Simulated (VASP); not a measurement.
# Be2ZnSO3 (P-62m) in VASP: further runs

Be2ZnSO3 is run at these levels: PBE; tasks: single point.

Everything below comes from runs of VASP 6.6.1. Logs are shortened: lines on timing, memory, paths and dates and some standing lists are left out, and cuts for length are marked.

## Step 1: The cell of the first run

Symmetry: P-62m, No. 189, hexagonal system. The conventional cell has a = 4.586 Å, b = 4.586 Å, c = 7.848 Å, α = 90.00°, β = 90.00°, γ = 120.00°. Within 2.4 Å of Be (site symmetry 3m) lie 1 S at 1.84 Å and 1 Zn at 2.08 Å. Zn (site symmetry -62m) has 3 O at 1.83 Å and 2 Be at 2.08 Å within 2.4 Å. S (site symmetry -62m) has 2 Be at 1.84 Å within 2.4 Å. O (site symmetry m2m) has 1 Zn at 1.83 Å and 4 O at 2.43 Å within 2.5 Å.

The cell was generated, and may not be a known phase.

## Step 2: Single point, PBE

INCAR

```
SYSTEM = Be2ZnSO3
ALGO = Normal ; EDIFF = 1E-6
ENCUT = 600 ; GGA = PE
GGA_COMPAT = .FALSE. ; ISIF = 2
ISMEAR = 0 ; LASPH = .TRUE.
LCHARG = .FALSE. ; LREAL = .FALSE.
LWAVE = .FALSE. ; NBANDS = 29
NELM = 120 ; PREC = Accurate
SIGMA = 0.2
```

KPOINTS

```
k-points
0
G
  5 5 3
  0 0 0
```

POSCAR

```
Be2ZnSO3
1.0
    4.5863930216      0.0000000036      0.0000000000
   -2.2931965139      3.9719328666      0.0000000000
    0.0000000000      0.0000000000      7.8482068266
Be Zn S O
2 1 1 3
Direct
    0.0000000000      0.0000000000      0.2653737607
    0.0000000000      0.0000000000      0.7346262393
    0.0000000000      0.0000000000      0.0000000000
    0.0000000000      0.0000000000      0.5000000000
    0.6013867649      0.0000000000      0.0000000000
    0.0000000000      0.6013867649      0.0000000000
    0.3986132351      0.3986132351      0.0000000000
```

Potentials or basis: VASP PAW PBE potentials, release 64 (Be, Zn, S, O).

Started as:

```
$ cat potpaw_PBE.64/Be/POTCAR potpaw_PBE.64/Zn/POTCAR potpaw_PBE.64/S/POTCAR potpaw_PBE.64/O/POTCAR > POTCAR
$ mpirun -np 1 vasp_std > vasp.out
```

OUTCAR:

```text
SYSTEM = Be2ZnSO3
   EDIFF = 1E-6
   ENCUT = 600
   GGA = PE
   ISIF = 2
   ISMEAR = 0
   LASPH = .TRUE.
   LREAL = .FALSE.
   NELM = 120
   PREC = Accurate

 ion  position               nearest neighbor table
   1  0.000  0.000  0.265-   4 1.84   3 2.08
   2  0.000  0.000  0.735-   4 1.84   3 2.08
   3  0.000  0.000  0.000-   6 1.83   7 1.83   5 1.83   2 2.08   1 2.08
   4  0.000  0.000  0.500-   1 1.84   2 1.84
   5  0.601  0.000  0.000-   3 1.83
   6  0.000  0.601  0.000-   3 1.83
   7  0.399  0.399  0.000-   3 1.83

  LATTYP: Found a hexagonal cell.
 ALAT       =     4.5863930216
 C/A-ratio  =     1.7111936961

  Lattice vectors:

 A1 = (   4.5863930216,   0.0000000036,   0.0000000000)
 A2 = (  -2.2931965139,   3.9719328666,   0.0000000000)
 A3 = (   0.0000000000,   0.0000000000,   7.8482068266)

Analysis of symmetry for initial positions (statically):
=====================================================================
 Subroutine PRICEL returns:
 Original cell was already a primitive cell.

 Routine SETGRP: Setting up the symmetry group for a
 hexagonal supercell.

 Subroutine GETGRP returns: Found 12 space group operations
 (whereof 12 operations were pure point group operations)
 out of a pool of 24 trial point group operations.

The static configuration has the point symmetry D_3h.

Analysis of symmetry for dynamics (positions and initial velocities):
=====================================================================
 Subroutine PRICEL returns:
 Original cell was already a primitive cell.

 Routine SETGRP: Setting up the symmetry group for a
 hexagonal supercell.

 Subroutine GETGRP returns: Found 12 space group operations
 (whereof 12 operations were pure point group operations)
 out of a pool of 24 trial point group operations.

The dynamic configuration has the point symmetry D_3h.

 Subroutine INISYM returns: Found 12 space group operations
 (whereof 12 operations are pure point group operations),
 and found     1 'primitive' translations

----------------------------------------------------------------------------------------

                                     Primitive cell

  volume of cell :     142.9696

  direct lattice vectors                    reciprocal lattice vectors
     4.586393022  0.000000004  0.000000000     0.218036264  0.125883296  0.000000000
    -2.293196514  3.971932867  0.000000000    -0.000000000  0.251766592  0.000000000
     0.000000000  0.000000000  7.848206827     0.000000000  0.000000000  0.127417641

  length of vectors
     4.586393022  4.586393022  7.848206827     0.251766592  0.251766592  0.127417641

  position of ions in fractional coordinates (direct lattice)
     0.000000000  0.000000000  0.265373761
     0.000000000  0.000000000  0.734626239
     0.000000000  0.000000000  0.000000000
     0.000000000  0.000000000  0.500000000
     0.601386765  1.000000000  0.000000000
     0.000000000  0.601386765  0.000000000
     0.398613235  0.398613235  0.000000000

  ion indices of the primitive-cell ions
   primitive index   ion index
                 1           1
                 2           2
                 3           3
                 4           4
                 5           5
                 6           6
                 7           7

----------------------------------------------------------------------------------------

 KPOINTS: k-points

Automatic generation of k-mesh.
 Grid dimensions read from file:
 generate k-points for:    5    5    3

 Generating k-lattice:

  Cartesian coordinates                     Fractional coordinates (reciprocal lattice)
     0.043607253  0.025176659  0.000000000     0.200000000  0.000000000  0.000000000
    -0.000000000  0.050353318  0.000000000    -0.000000000  0.200000000  0.000000000
     0.000000000  0.000000000  0.042472547     0.000000000  0.000000000  0.333333333

  Length of vectors
     0.050353318  0.050353318  0.042472547

  Shift w.r.t. Gamma in fractional coordinates (k-lattice)
     0.000000000  0.000000000  0.000000000

 Subroutine IBZKPT returns following result:
 ===========================================

 Found     10 irreducible k-points:

 Following reciprocal coordinates:
            Coordinates               Weight
  0.000000  0.000000  0.000000      1.000000
  0.200000 -0.000000  0.000000      6.000000
  0.400000 -0.000000  0.000000      6.000000
  0.200000  0.200000  0.000000      6.000000
  0.400000  0.200000  0.000000      6.000000
  0.000000  0.000000  0.333333      2.000000
  0.200000 -0.000000  0.333333     12.000000
  0.400000 -0.000000  0.333333     12.000000
  0.200000  0.200000  0.333333     12.000000
  0.400000  0.200000  0.333333     12.000000
   k-points           NKPTS =     10   k-points in BZ     NKDIM =     10   number of bands    NBANDS=     29
   number of dos      NEDOS =    301   number of ions     NIONS =      7
   total plane-waves  NPLWV = 102400
   dimension x,y,z NGX =    40 NGY =   40 NGZ =   64
   dimension x,y,z NGXF=    80 NGYF=   80 NGZF=  128
   ions per type =               2   1   1   3
   NGX,Y,Z   is equivalent  to a cutoff of  14.50, 14.50, 13.56 a.u.
   NGXF,Y,Z  is equivalent  to a cutoff of  29.00, 29.00, 27.11 a.u.
 SYSTEM =  Be2ZnSO3
   PREC   = accura    normal or accurate (medium, high low for compatibility)
   ISTART =      0    job   : 0-new  1-cont  2-samecut
   ICHARG =      2    charge: 1-file 2-atom 10-const
   ISPIN  =      1    spin polarized calculation?
   LNONCOLLINEAR =      F non collinear calculations
   LSORBIT =      F    spin-orbit coupling
   LASPH  =      T    aspherical Exc in radial PAW
   ENCUT  =  600.0 eV  44.10 Ry    6.64 a.u.   9.16  9.16 15.67*2*pi/ulx,y,z
   NELM   =    120;   NELMIN=  2; NELMDL= -5     # of ELM steps
   EDIFF  = 0.1E-05   stopping-criterion for ELM
   LREAL  =      F    real-space projection
   EDIFFG = 0.1E-04   stopping-criterion for IOM
   NSW    =      0    number of steps for IOM
   IBRION =     -1    ionic relax: 0-MD 1-quasi-New 2-CG
   NFREE  =      0    steps in history (QN), initial steepest desc. (CG)
   ISIF   =      2    stress and relaxation
   ISYM   =      2    0-nonsym 1-usesym 2-fastsym
   POTIM  = 0.5000    time-step for ionic-motion
   TEBEG  =    0.0;   TEEND  =   0.0 temperature during run
   PSTRESS=    0.0 pullay stress
   NELECT =      40.0000    total number of electrons
   NUPDOWN=      -1.0000    fix difference up-down
   EMIN   =  10.00;   EMAX   =-10.00  energy-range for DOS
   EFERMI =   0.00;   METHOD = LEGACY
   ISMEAR =     0;   SIGMA  =   0.20  broadening in eV -4-tet -1-fermi 0-gaus
   EFERMI_NEDOS =   21; number of points for ismear=-14 and -15
   IALGO  =     38    algorithm
   IMIX   =      4    mixing-type and parameters
     AMIX     =   0.40;   BMIX     =  1.00
     AMIX_MAG =   1.60;   BMIX_MAG =  1.00
  volume/ion in A,a.u.               =      20.42       137.83
  Fermi-wavevector in a.u.,A,eV,Ry     =   1.070731  2.023388 15.598596  1.146464
  Thomas-Fermi vector in A             =   2.206450
   LORBIT       =      0    0 simple, 1 ext, 2 COOP (PROOUT), +10 PAW based schemes
   GGA     = PE    functional components
   LHFCALC =     F    Hartree Fock is set to
   AEXX    =    0.0000 exact exchange contribution
   IVDW    =     0    specifies the selected vdW correction
   LEPSILON=     F    determine dielectric tensor
   LRPA    =     F    only Hartree local field effects (RPA)
 non-spin polarized calculation
 Gauss-broadening in eV      SIGMA  =   0.20
  energy-cutoff  :      600.00
  volume of cell :      142.97
 maximum number of plane-waves:      4779
 NGX is ok and might be reduce to    40

 number of electron      39.9999993 magnetization

 Free energy of the ion-electron system (eV)
  ---------------------------------------------------
  ext. energy  EPLUGINS =         0.00000000
  ---------------------------------------------------
  free energy    TOTEN  =       -23.29959959 eV

  energy without entropy =      -23.23049911  energy(sigma->0) =      -23.26504935

 E-fermi :  -0.4776     XC(G=0):  -7.3912

 val. band max:       -0.4997149366   @ k =   0.2000  -0.0000   0.3333
 cond. band min:      -0.4478344853   @ k =   0.4000   0.2000   0.3333
 fundamental gap:      0.0518804513
 Fermi energy:        -0.4775605144

 k-point     1 :       0.0000    0.0000    0.0000
  band No.  band energies     occupation
      1     -18.5228      2.00000
      2     -16.8349      2.00000
      3     -16.8349      2.00000
      4     -13.3974      2.00000
      5      -8.0515      2.00000
      6      -7.4954      2.00000
[... 21 lines left out ...]
     28       5.2965      0.00000
     29       5.2965      0.00000

 k-point     2 :       0.2000   -0.0000    0.0000
  band No.  band energies     occupation
      1     -18.3650      2.00000
      2     -16.9766      2.00000
      3     -16.8823      2.00000
      4     -13.3730      2.00000
      5      -8.0528      2.00000
      6      -7.5253      2.00000
[... 21 lines left out ...]
     28       5.1609      0.00000
     29       5.4097      0.00000

 k-point     3 :       0.4000   -0.0000    0.0000
  band No.  band energies     occupation
      1     -17.9578      2.00000
      2     -17.3675      2.00000
      3     -16.9527      2.00000
      4     -13.3328      2.00000
      5      -8.0514      2.00000
      6      -7.5682      2.00000
[... 21 lines left out ...]
     28       5.4323      0.00000
     29       5.6968      0.00000

 k-point     4 :       0.2000    0.2000    0.0000
  band No.  band energies     occupation
      1     -18.0800      2.00000
      2     -17.1903      2.00000
      3     -16.9985      2.00000
      4     -13.3405      2.00000
      5      -8.0506      2.00000
      6      -7.5538      2.00000
[... 149 lines left out ...]
     28       5.4306      0.00000
     29       5.7269      0.00000

 k-point     9 :       0.2000    0.2000    0.3333
  band No.  band energies     occupation
      1     -18.0799      2.00000
      2     -17.1903      2.00000
      3     -16.9985      2.00000
      4     -13.3410      2.00000
      5      -8.0523      2.00000
      6      -7.5546      2.00000
[... 21 lines left out ...]
     28       5.5192      0.00000
     29       6.2798      0.00000

 k-point    10 :       0.4000    0.2000    0.3333
  band No.  band energies     occupation
      1     -17.7101      2.00000
      2     -17.5059      2.00000
      3     -17.0834      2.00000
      4     -13.3206      2.00000
      5      -8.0437      2.00000
      6      -7.5670      2.00000
[... 21 lines left out ...]
     28       5.5547      0.00000
     29       6.4715      0.00000

------------------------ aborting loop because EDIFF is reached ----------------------------------------

  FORCE on cell =-STRESS in cart. coord.  units (eV):
  Direction    XX          YY          ZZ          XY          YZ          ZX
  --------------------------------------------------------------------------------------
  -------------------------------------------------------------------------------------
  Total        0.6588232      0.6588232     -0.0961305      0.0000000      0.0000000      0.0000000
  in kB        7.3830512      7.3830512     -1.0772792      0.0000000      0.0000000      0.0000000
  external PRESSURE =       4.5629411 kB  Pullay stress =       0.0000000 kB

 VOLUME and BASIS-vectors are now :
 -----------------------------------------------------------------------------
  energy-cutoff  :      600.00
  volume of cell :      142.97
      direct lattice vectors                 reciprocal lattice vectors
     4.586393022  0.000000004  0.000000000     0.218036264  0.125883296  0.000000000
    -2.293196514  3.971932867  0.000000000    -0.000000000  0.251766592  0.000000000
     0.000000000  0.000000000  7.848206827     0.000000000  0.000000000  0.127417641

 POSITION                                       TOTAL-FORCE (eV/Angst)
 -----------------------------------------------------------------------------------
      0.00000      0.00000      2.08271         0.000000     -0.000000     -0.008723
      0.00000      0.00000      5.76550        -0.000000     -0.000000      0.008723
      0.00000      0.00000      0.00000         0.000000     -0.000000     -0.000000
      0.00000      0.00000      3.92410         0.000000     -0.000000     -0.000000
      2.75820      0.00000      0.00000        -0.150150     -0.000000      0.000000
     -1.37910      2.38867      0.00000         0.075075     -0.130034     -0.000000
      0.91410      1.58327      0.00000         0.075075      0.130034     -0.000000
 -----------------------------------------------------------------------------------
    total drift:                               -0.000001     -0.000002      0.000002

  FREE ENERGIE OF THE ION-ELECTRON SYSTEM (eV)
  ---------------------------------------------------
  free  energy   TOTEN  =       -23.2995995929 eV

  energy  without entropy=      -23.2304991127  energy(sigma->0) =      -23.26504935
```

Run time: 54 s. Hardware: 1 thread of Intel Xeon 8481C, shared host; peak memory 0.33 GiB.

What came out:

* Free energy: -23.2996 eV
* Pressure: 0.5 GPa
* Largest force: 0.150 eV/Å
* Band gap on the k mesh: zero (bands 20 and 21 overlap by 0.83 eV)

Forces on the atoms (eV/Å):
```
Be   0.000  0.000 -0.009
Be   0.000  0.000  0.009
Zn   0.000  0.000  0.000
S    0.000  0.000  0.000
O   -0.150  0.000  0.000
O    0.075 -0.130  0.000
O    0.075  0.130  0.000
```

Stress tensor (GPa, compression positive):
```
 0.74  0.00  0.00
 0.00  0.74  0.00
 0.00  0.00 -0.11
```

Levels at points of the mesh, in eV from the Fermi level:
| k point | band 17 | band 18 | band 19 | band 20 | band 21 | band 22 | band 23 | band 24 |
| --- | --- | --- | --- | --- | --- | --- | --- | --- |
| (0.00, 0.00, 0.00) | -1.93 | -1.04 | -1.04 | 0.70 | 0.86 | 0.86 | 1.39 | 3.55 |

## Step 3: Single point, PBE

This run uses another cell than the first one, of 15.14 Å³/atom.

INCAR

```
SYSTEM = Be2ZnSO3
PREC = Accurate ; ENCUT = 600
EDIFF = 1E-6 ; ISMEAR = 0
SIGMA = 0.2 ; LREAL = .False.
LASPH = .True. ; NELM = 120
ALGO = Normal ; ISIF = 2
LWAVE = .False. ; LCHARG = .False.
GGA = PE ; NBANDS = 29
GGA_COMPAT = .False.
```

KPOINTS

```
regular mesh
0
Gamma
  4 4 4
  0 0 0
```

POSCAR

```
Be2ZnSO3
1.0
    5.0135173276      0.0000000000      0.0000000000
   -2.5067586638      4.3418333680      0.0000000000
    0.0000000000      0.0000000000      4.8684190154
Be Zn S O
2 1 1 3
Direct
    0.3333333333      0.6666666667      0.0000000000
    0.6666666667      0.3333333333      0.0000000000
    0.0000000000      0.0000000000      0.0000000000
    0.0000000000      0.0000000000      0.5000000000
    0.3890181910      0.0000000000      0.0000000000
    0.6109818090      0.6109818090      0.0000000000
    0.0000000000      0.3890181910      0.0000000000
```

Potentials or basis: VASP PAW PBE potentials, release 64 (Be, Zn, S, O).

Started as:

```
$ cat potpaw_PBE.64/Be/POTCAR potpaw_PBE.64/Zn/POTCAR potpaw_PBE.64/S/POTCAR potpaw_PBE.64/O/POTCAR > POTCAR
$ mpirun -np 1 vasp_std > vasp.out
```

Wall time 86 s (1 thread of Intel Xeon 8481C, shared host); peak memory 0.26 GiB.

Results (log left out):

| Quantity | Value |
| --- | --- |
| Free energy | -37.6357 eV |
| Pressure | 0.3 GPa |
| Largest force | 0.079 eV/Å |
| Band gap on the k mesh | zero (bands 20 and 21 overlap by 0.39 eV) |

Forces on the atoms (eV/Å):
```
Be   0.000  0.000  0.000
Be   0.000  0.000  0.000
Zn   0.000  0.000  0.000
S    0.000  0.000  0.000
O    0.079  0.000  0.000
O   -0.039 -0.068  0.000
O   -0.039  0.068  0.000
```

Stress tensor (GPa, compression positive):
```
0.20 0.00 0.00
0.00 0.20 0.00
0.00 0.00 0.45
```

Levels at points of the mesh, in eV from the Fermi level:
```
           k point  band 18  band 19  band 20  band 21  band 22  band 23  band 24  band 25
(0.00, 0.00, 0.00)    -0.99    -0.85    -0.09    -0.09     4.39     6.09     7.96     9.49
(0.50, 0.00, 0.00)    -1.34    -0.58    -0.35    -0.24     6.02     7.19     7.72     8.32
(0.00, 0.00, 0.50)    -1.26     0.05     0.05     0.18     6.47     7.12     7.13     8.92
(0.50, 0.00, 0.50)    -1.31     0.08     0.10     0.29     6.71     7.16     7.91     8.46
```

Caveat: the k points lie up to 0.36 Å⁻¹ apart; semilocal functionals underestimate gaps, and a narrow one can read as zero.

The gap in the log of VASP goes by the Fermi energy; the results here count the filled bands.